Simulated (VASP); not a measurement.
# Al3Ni2 in VASP: further runs, part 2 of 2

VASP 6.6.1. Earlier steps stand in the parts before.

### 3 Single point, PBEsol

Input file INCAR:

```
PREC     = Accurate       # precision mode
ENCUT    = 520            # plane-wave cutoff, eV
EDIFF    = 1E-7           # SCF threshold, eV
ISMEAR   = 0              # smearing method
SIGMA    = 0.1            # smearing width, eV
LREAL    = Auto         
LASPH    = T              # aspherical terms in the spheres
NELM     = 60             # most SCF steps
ALGO     = Normal         # electronic algorithm
ISIF     = 2              # what is computed and relaxed
LWAVE    = F              # write WAVECAR
LCHARG   = F              # write CHGCAR
LDIPOL   = T            
IDIPOL   = 3            
DIPOL    = 0.5 0.5 0.500
GGA      = PS             # functional
EFIELD   = -0.1         
NBANDS   = 56             # bands
```

Input file KPOINTS:

```
regular mesh
0
Gamma
  9 9 1
```

Input file POSCAR:

```
Al3Ni2
1.0
    4.0031396356      0.0000000000      0.0000000000
   -2.0015698178      3.4668206193      0.0000000000
    0.0000000000      0.0000000000     28.1421022229
Al Ni
9 6
Direct
    0.3333333333      0.6666666667      0.2665046108
    0.0000000000      0.0000000000      0.3273240368
    0.6666666667      0.3333333333      0.3881434629
    0.3333333333      0.6666666667      0.4391805740
    0.0000000000      0.0000000000      0.5000000000
    0.6666666667      0.3333333333      0.5608194260
    0.3333333333      0.6666666667      0.6118565371
    0.0000000000      0.0000000000      0.6726759632
    0.6666666667      0.3333333333      0.7334953892
    0.6666666667      0.3333333333      0.3021874401
    0.3333333333      0.6666666667      0.3524606335
    0.6666666667      0.3333333333      0.4748634033
    0.3333333333      0.6666666667      0.5251365967
    0.6666666667      0.3333333333      0.6475393665
    0.3333333333      0.6666666667      0.6978125599
```

Potentials or basis: VASP PAW PBE potentials, release 64 (Al, Ni).

Command:

```console
cat potpaw_PBE.64/Al/POTCAR potpaw_PBE.64/Ni/POTCAR > POTCAR
mpirun -np 1 vasp_std > vasp.out
```

OUTCAR:

```text
PREC = Accurate
   ENCUT = 520
   EDIFF = 1E-7
   ISMEAR = 0
   LREAL = Auto
   LASPH = T
   NELM = 60
   ISIF = 2
   GGA = PS

 ion  position               nearest neighbor table
   1  0.333  0.667  0.267-  11 2.42  10 2.52  10 2.52  10 2.52   2 2.88   2 2.88   2 2.88
   2  0.000  0.000  0.327-  10 2.42  11 2.42  11 2.42  10 2.42  10 2.42  11 2.42   1 2.88   1 2.88
                             1 2.88   3 2.88   3 2.88   3 2.88
   3  0.667  0.333  0.388-  10 2.42  12 2.44  11 2.52  11 2.52  11 2.52   4 2.72   4 2.72   4 2.72
                             2 2.88   2 2.88   2 2.88
   4  0.333  0.667  0.439-  13 2.42  11 2.44  12 2.52  12 2.52  12 2.52   3 2.72   3 2.72   3 2.72
                             5 2.88   5 2.88   5 2.88
   5  0.000  0.000  0.500-  12 2.42  13 2.42  13 2.42  12 2.42  12 2.42  13 2.42   4 2.88   6 2.88
                             4 2.88   6 2.88   4 2.88   6 2.88
   6  0.667  0.333  0.561-  12 2.42  14 2.44  13 2.52  13 2.52  13 2.52   7 2.72   7 2.72   7 2.72
                             5 2.88   5 2.88   5 2.88
   7  0.333  0.667  0.612-  15 2.42  13 2.44  14 2.52  14 2.52  14 2.52   6 2.72   6 2.72   6 2.72
                             8 2.88   8 2.88   8 2.88
   8  0.000  0.000  0.673-  14 2.42  15 2.42  15 2.42  14 2.42  14 2.42  15 2.42   9 2.88   9 2.88
                             9 2.88   7 2.88   7 2.88   7 2.88
   9  0.667  0.333  0.733-  14 2.42  15 2.52  15 2.52  15 2.52   8 2.88   8 2.88   8 2.88
  10  0.667  0.333  0.302-   2 2.42   2 2.42   2 2.42   3 2.42   1 2.52   1 2.52   1 2.52  11 2.71
                            11 2.71  11 2.71
  11  0.333  0.667  0.352-   2 2.42   2 2.42   2 2.42   1 2.42   4 2.44   3 2.52   3 2.52   3 2.52
                            10 2.71  10 2.71  10 2.71
  12  0.667  0.333  0.475-   5 2.42   5 2.42   5 2.42   6 2.42   3 2.44   4 2.52   4 2.52   4 2.52
                            13 2.71  13 2.71  13 2.71
  13  0.333  0.667  0.525-   5 2.42   5 2.42   5 2.42   4 2.42   7 2.44   6 2.52   6 2.52   6 2.52
                            12 2.71  12 2.71  12 2.71
  14  0.667  0.333  0.648-   8 2.42   8 2.42   8 2.42   9 2.42   6 2.44   7 2.52   7 2.52   7 2.52
                            15 2.71  15 2.71  15 2.71
  15  0.333  0.667  0.698-   8 2.42   8 2.42   8 2.42   7 2.42   9 2.52   9 2.52   9 2.52  14 2.71
[... 204 lines left out ...]

 E-fermi :   2.3519     XC(G=0):  -6.6065

 val. band max:        2.3305127917   @ k =   0.2222   0.1111   0.0000
 cond. band min:       2.3625030760   @ k =   0.2222  -0.0000   0.0000
 fundamental gap:      0.0319902843
 Fermi energy:         2.3519447265

 k-point     1 :       0.0000    0.0000    0.0000
  band No.  band energies     occupation
      1      -8.0465      2.00000
      2      -7.5885      2.00000
      3      -7.1099      2.00000
      4      -5.5280      2.00000
      5      -4.3873      2.00000
      6      -3.2374      2.00000
[... 685 lines left out ...]
     54       6.4030      0.00000
     55       7.3832      0.00000
 [bands above 55 left out]

------------------------ aborting loop because EDIFF is reached ----------------------------------------

 vacuum level on the upper side and lower side of the slab       (xc-potential included)         0.572        -0.675

  FORCE on cell =-STRESS in cart. coord.  units (eV):
  Direction    XX          YY          ZZ          XY          YZ          ZX
  --------------------------------------------------------------------------------------
  -------------------------------------------------------------------------------------
  Total       -4.1203162     -4.1203162     -0.4392764      0.0000000      0.0000000      0.0000000
  in kB      -16.9025597    -16.9025597     -1.8020209      0.0000000      0.0000000      0.0000000
  external PRESSURE =     -11.8690468 kB  Pullay stress =       0.0000000 kB

 VOLUME and BASIS-vectors are now :
 -----------------------------------------------------------------------------
  energy-cutoff  :      520.00
  volume of cell :      390.56
      direct lattice vectors                 reciprocal lattice vectors
     4.003139636  0.000000000  0.000000000     0.249803927  0.144224364  0.000000000
    -2.001569818  3.466820619  0.000000000     0.000000000  0.288448729  0.000000000
     0.000000000  0.000000000 28.142102223     0.000000000  0.000000000  0.035533948

 POSITION                                       TOTAL-FORCE (eV/Angst)
 -----------------------------------------------------------------------------------
     -0.00000      2.31121      7.50000        -0.000000      0.000000      0.408873
      0.00000      0.00000      9.21159        -0.000000      0.000000     -0.170934
      2.00157      1.15561     10.92317         0.000000      0.000000     -0.186796
     -0.00000      2.31121     12.35946         0.000000     -0.000000     -0.074509
      0.00000      0.00000     14.07105        -0.000000     -0.000000     -0.000035
      2.00157      1.15561     15.78264        -0.000000     -0.000000      0.071481
     -0.00000      2.31121     17.21893         0.000000     -0.000000      0.192059
      0.00000      0.00000     18.93052         0.000000     -0.000000      0.177043
      2.00157      1.15561     20.64210         0.000000     -0.000000     -0.391577
      2.00157      1.15561      8.50419         0.000000      0.000000     -0.413935
     -0.00000      2.31121      9.91898        -0.000000      0.000000      0.321169
      2.00157      1.15561     13.36365         0.000000     -0.000000      0.069347
     -0.00000      2.31121     14.77845        -0.000000      0.000000     -0.067949
      2.00157      1.15561     18.22312        -0.000000      0.000000     -0.333233
     -0.00000      2.31121     19.63791         0.000000     -0.000000      0.398996
 -----------------------------------------------------------------------------------
    total drift:                                0.000000      0.000000     -0.000051

  FREE ENERGIE OF THE ION-ELECTRON SYSTEM (eV)
  ---------------------------------------------------
  free  energy   TOTEN  =       -79.7156383589 eV

  energy  without entropy=      -79.6827392622  energy(sigma->0) =      -79.69918881

 vacuum level on the upper side and lower side of the slab         7.229         6.028
```

OSZICAR:

```text
N       E                     dE             d eps       ncg     rms          rms(c)
DAV:   1     0.556429885752E+03    0.55643E+03   -0.34734E+04  1352   0.142E+03
DAV:   2    -0.436759086977E+02   -0.60011E+03   -0.57872E+03  1432   0.332E+02
DAV:   3    -0.899987247260E+02   -0.46323E+02   -0.44991E+02  1536   0.127E+02
DAV:   4    -0.914804424536E+02   -0.14817E+01   -0.14718E+01  1688   0.215E+01
[... 35 lines left out ...]
DAV:  40    -0.797156377379E+02   -0.37988E-06   -0.17389E-07  1112   0.378E-03    0.193E-03
DAV:  41    -0.797156379201E+02   -0.18222E-06   -0.49713E-08   968   0.179E-03    0.159E-03
DAV:  42    -0.797156380300E+02   -0.10991E-06   -0.17123E-08   968   0.106E-03    0.129E-03
DAV:  43    -0.797156382590E+02   -0.22895E-06   -0.20052E-08   952   0.130E-03    0.715E-04
DAV:  44    -0.797156383589E+02   -0.99945E-07   -0.15972E-08   992   0.810E-04
   1 F= -.79715638E+02 E0= -.79699189E+02  d E =-.328991E-01
```

It took 12 min on 1 thread of Intel Xeon 6975P-C (Granite Rapids), shared host; peak memory 0.51 GiB.

What came out:

| Item | Value |
| --- | --- |
| Free energy | -79.7156 eV |
| Largest force | 0.414 eV/Å |
| Band gap on the k mesh | zero (an odd number of electrons rules out a gap without spin polarisation) |

Forces in eV/Å, atoms in the order of the input:
```
Al   0.000  0.000  0.409
Al   0.000  0.000 -0.171
Al   0.000  0.000 -0.187
Al   0.000  0.000 -0.075
Al   0.000  0.000  0.000
Al   0.000  0.000  0.071
Al   0.000  0.000  0.192
Al   0.000  0.000  0.177
Al   0.000  0.000 -0.392
Ni   0.000  0.000 -0.414
Ni   0.000  0.000  0.321
Ni   0.000  0.000  0.069
Ni   0.000  0.000 -0.068
Ni   0.000  0.000 -0.333
Ni   0.000  0.000  0.399
```

Levels at points of the mesh, in eV from the Fermi level:
```csv
k point,band 40,band 41,band 42,band 43,band 44,band 45,band 46,band 47,band 48,band 49
"(0.00, 0.00, 0.00)",1.46,1.46,1.99,1.99,2.66,2.78,2.78,3.21,3.21,3.50
```

Caveat: the PAW data sets were made with another functional, which shifts forces and pressure a little.

### 4 Single point, PBEsol

This run uses another cell than the first one.

Input file INCAR:

```
SYSTEM = Al3Ni2
ALGO = Normal
DIPOL = 0.5 0.5 0.500
EDIFF = 1E-6
ENCUT = 520
GGA = PS
IDIPOL = 3
ISIF = 2
ISMEAR = 0
LASPH = .TRUE.
LCHARG = .TRUE.
LDIPOL = .TRUE.
LELF = .TRUE.
LREAL = Auto
LVACPOTAV = .TRUE.
LVHAR = .TRUE.
LWAVE = .FALSE.
NBANDS = 56
NELM = 100
PREC = Accurate
SIGMA = 0.1
```

Input file KPOINTS:

```
k-points
0
G
  9 9 1
  0 0 0
```

Input file POSCAR:

```
Al3Ni2
1.0
    4.0031396356      0.0000000000      0.0000000000
   -2.0015698178      3.4668206193      0.0000000000
    0.0000000000      0.0000000000     35.1421022229
Al Ni
9 6
Direct
    0.3333333333      0.6666666667      0.3130148541
    0.0000000000      0.0000000000      0.3617195814
    0.6666666667      0.3333333333      0.4104243087
    0.3333333333      0.6666666667      0.4512952727
    0.0000000000      0.0000000000      0.5000000000
    0.6666666667      0.3333333333      0.5487047273
    0.3333333333      0.6666666667      0.5895756913
    0.0000000000      0.0000000000      0.6382804186
    0.6666666667      0.3333333333      0.6869851459
    0.6666666667      0.3333333333      0.3415899753
    0.3333333333      0.6666666667      0.3818491874
    0.6666666667      0.3333333333      0.4798703939
    0.3333333333      0.6666666667      0.5201296061
    0.6666666667      0.3333333333      0.6181508126
    0.3333333333      0.6666666667      0.6584100247
```

Potentials or basis: VASP PAW PBE potentials, release 64 (Al, Ni).

Command:

```console
cat potpaw_PBE.64/Al/POTCAR potpaw_PBE.64/Ni/POTCAR > POTCAR
mpirun -np 1 vasp_std > vasp.out
```

OUTCAR:

```text
SYSTEM = Al3Ni2
   EDIFF = 1E-6
   ENCUT = 520
   GGA = PS
   ISIF = 2
   ISMEAR = 0
   LASPH = .TRUE.
   LREAL = Auto
   NELM = 100
   PREC = Accurate

 ion  position               nearest neighbor table
   1  0.333  0.667  0.313-  11 2.42  10 2.52  10 2.52  10 2.52   2 2.88   2 2.88   2 2.88
   2  0.000  0.000  0.362-  11 2.42  11 2.42  11 2.42  10 2.42  10 2.42  10 2.42   3 2.88   1 2.88
                             3 2.88   1 2.88   3 2.88   1 2.88
   3  0.667  0.333  0.410-  10 2.42  12 2.44  11 2.52  11 2.52  11 2.52   4 2.72   4 2.72   4 2.72
                             2 2.88   2 2.88   2 2.88
   4  0.333  0.667  0.451-  13 2.42  11 2.44  12 2.52  12 2.52  12 2.52   3 2.72   3 2.72   3 2.72
                             5 2.88   5 2.88   5 2.88
[... 948 lines left out ...]
 -----------------------------------------------------------------------------------
     -0.00000      2.31121     11.00000         0.000000      0.000000      0.400984
      0.00000      0.00000     12.71159        -0.000000      0.000000     -0.178565
      2.00157      1.15561     14.42317         0.000000      0.000000     -0.189795
     -0.00000      2.31121     15.85946        -0.000000      0.000000     -0.078571
      0.00000      0.00000     17.57105         0.000000      0.000000      0.000000
      2.00157      1.15561     19.28264         0.000000      0.000000      0.078571
     -0.00000      2.31121     20.71893        -0.000000      0.000000      0.189795
      0.00000      0.00000     22.43052         0.000000     -0.000000      0.178565
      2.00157      1.15561     24.14210        -0.000000     -0.000000     -0.400984
      2.00157      1.15561     12.00419        -0.000000      0.000000     -0.405958
     -0.00000      2.31121     13.41898         0.000000     -0.000000      0.328552
      2.00157      1.15561     16.86365        -0.000000      0.000000      0.067722
     -0.00000      2.31121     18.27845         0.000000     -0.000000     -0.067722
      2.00157      1.15561     21.72312        -0.000000      0.000000     -0.328552
     -0.00000      2.31121     23.13791         0.000000     -0.000000      0.405958
 -----------------------------------------------------------------------------------
    total drift:                                0.000000      0.000000      0.000000

  FREE ENERGIE OF THE ION-ELECTRON SYSTEM (eV)
  ---------------------------------------------------
  free  energy   TOTEN  =       -79.7108414838 eV

  energy  without entropy=      -79.6779308331  energy(sigma->0) =      -79.69438616

 vacuum level on the upper side and lower side of the slab         5.341         5.341
```

Wall time 10 min (1 thread of Intel Xeon 6975P-C (Granite Rapids), shared host); peak memory 0.63 GiB.

Results:

```
Free energy            : -79.7108 eV
Largest force          : 0.406 eV/Å
Band gap on the k mesh : zero (an odd number of electrons rules out a gap without spin polarisation)
```

Forces on the atoms (eV/Å):
```
Al   0.000  0.000  0.401
Al   0.000  0.000 -0.179
Al   0.000  0.000 -0.190
Al   0.000  0.000 -0.079
Al   0.000  0.000  0.000
Al   0.000  0.000  0.079
Al   0.000  0.000  0.190
Al   0.000  0.000  0.179
Al   0.000  0.000 -0.401
Ni   0.000  0.000 -0.406
Ni   0.000  0.000  0.329
Ni   0.000  0.000  0.068
Ni   0.000  0.000 -0.068
Ni   0.000  0.000 -0.329
Ni   0.000  0.000  0.406
```

Levels at points of the mesh, in eV from the Fermi level:
```csv
k point,band 41,band 42,band 43,band 44,band 45,band 46,band 47,band 48
"(0.00, 0.00, 0.00)",1.46,1.99,1.99,2.66,2.78,2.78,3.21,3.21
```

Caveat: the PAW data sets were made with another functional, which shifts forces and pressure a little. Spin polarisation is off, so any magnetic state and its effect on volume and gap are missing.

### 5 Summary

```tsv
cell	smearing	electric field (eV/Å)	gap on the mesh (eV)	largest force (eV/Å)
a = 4.003, b = 4.003, c = 28.142 Å, angles 90.0, 90.0, 120.0°, 15 atoms	gaussian 1.5 eV	-	none	0.29
a = 4.003, b = 4.003, c = 28.142 Å, angles 90.0, 90.0, 120.0°, 15 atoms	gaussian 0.1 eV	-0.1 eV/Å	none	0.41
a = 4.003, b = 4.003, c = 35.142 Å, angles 90.0, 90.0, 120.0°, 15 atoms	gaussian 0.1 eV	-	none	0.41
```

Alike in all rows: task single point; level PBEsol; potentials or basis VASP PAW PBE potentials, release 64 (Al, Ni); no spin polarisation; k mesh 9 × 9 × 1; cutoff (eV) 520.

Caveats: the PAW data sets were made with another functional, which shifts forces and pressure a little; so wide a smearing shifts energies and pressures (at least some runs).

Absolute energies hang on the potentials; compare differences alone.

The gap in the log of VASP goes by the Fermi energy; the results here count the filled bands.